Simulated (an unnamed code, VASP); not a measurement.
# MgO2: VASP beside the unnamed code

Contents of INCAR:

```
SYSTEM = MgO2
PREC = Accurate ; ENCUT = 840
EDIFF = 1E-6 ; ISMEAR = 0
SIGMA = 0.05 ; LREAL = .False.
LASPH = .True. ; NELM = 120
ALGO = Normal ; ISIF = 2
LWAVE = .False. ; LCHARG = .False.
GGA = PS ; NBANDS = 18
GGA_COMPAT = .False.
```

KPOINTS

```
Automatic mesh
0
Gamma
  12 12 12
  0 0 0
```

POSCAR

```
MgO2
1.0
    1.5566181855      0.8987139284      3.4939788749
   -1.5566181855      0.8987139284      3.4939788749
    0.0000000000     -1.7974278569      3.4939788749
Mg O
1 2
Direct
    0.0000000000      0.0000000000      0.0000000000
    0.4287860000      0.4287860000      0.4287860000
    0.5712140000      0.5712140000      0.5712140000
```

Input for the unnamed code:

```yaml
crystal:
  lattice:
    - [1.5566181855, 0.8987139284, 3.4939788749]
    - [-1.5566181855, 0.8987139284, 3.4939788749]
    - [0.0, -1.7974278569, 3.4939788749]
  atoms:
    - { symbol: Mg, position: [0.0, 0.0, 0.0] }
    - { symbol: O, position: [0.428786, 0.428786, 0.428786] }
    - { symbol: O, position: [0.571214, 0.571214, 0.571214] }
basis:
  ecutwfc: 420
kpoints:
  mp_grid: { grid: [12, 12, 12] }
hamiltonian:
  xc: pbesol
scf:
  occupations: { method: gaussian, width: 0.05 }
output:
  forces: true
  stress: true
  eigenvalues: true
```

Change from the starting cell: strain -0.030 along x and y, +0.000 along z, atoms carried along.

Alike in both runs: task single point; functional PBEsol; k mesh 12 × 12 × 12; occupations gaussian, width 0.05 eV; no spin polarisation.

|  | VASP | unnamed code |
| --- | --- | --- |
| version | VASP 6.6.1 | unnamed code |
| potentials or method | VASP PAW PBE potentials, release 64 (Mg_sv, O) | scalar-relativistic, plane waves, PAW |
| plane-wave cutoff (eV) | 840 | 420 |
| valence electrons in the cell | 22 | 22 |

The unnamed code gave:

| Item | Value |
| --- | --- |
| gap on the k mesh at the Fermi level (eV) | 2.14 |
| least direct gap on the mesh (eV) | 2.14 |
| pressure (GPa) | 1.8 |
| traceless stress, the component that is largest in VASP (GPa) | -7.60 |
| rms of the force components (eV/Å) | 0.333 |

Q: What did VASP give for the same quantities?

A: gap on the k mesh at the Fermi level (eV): 2.11; least direct gap on the mesh (eV): 2.11; pressure (GPa): 2.2; traceless stress, the component that is largest in VASP (GPa): -6.88; rms of the force components (eV/Å): 0.281.

VASP's potentials were made for PBE, not for PBEsol. Atom by atom the forces differ by 0.052 eV/Å (rms over components). The functional is the same, so the differences come from potentials, cutoffs and numerics.

Run times:

- unnamed code: 3.5 s of wall time on 1 thread of an Arm Neoverse V2, started by `dft run input.yaml --threads 1 --pin off --max-ram 2560MiB --backend cpu --events-out ev --progress --plain --runs-dir out`.

Each time is that of a single run on a shared host, so it is rough. A time includes anything else that the run computed. The unnamed code was a development build. These times show the scale of the cost.
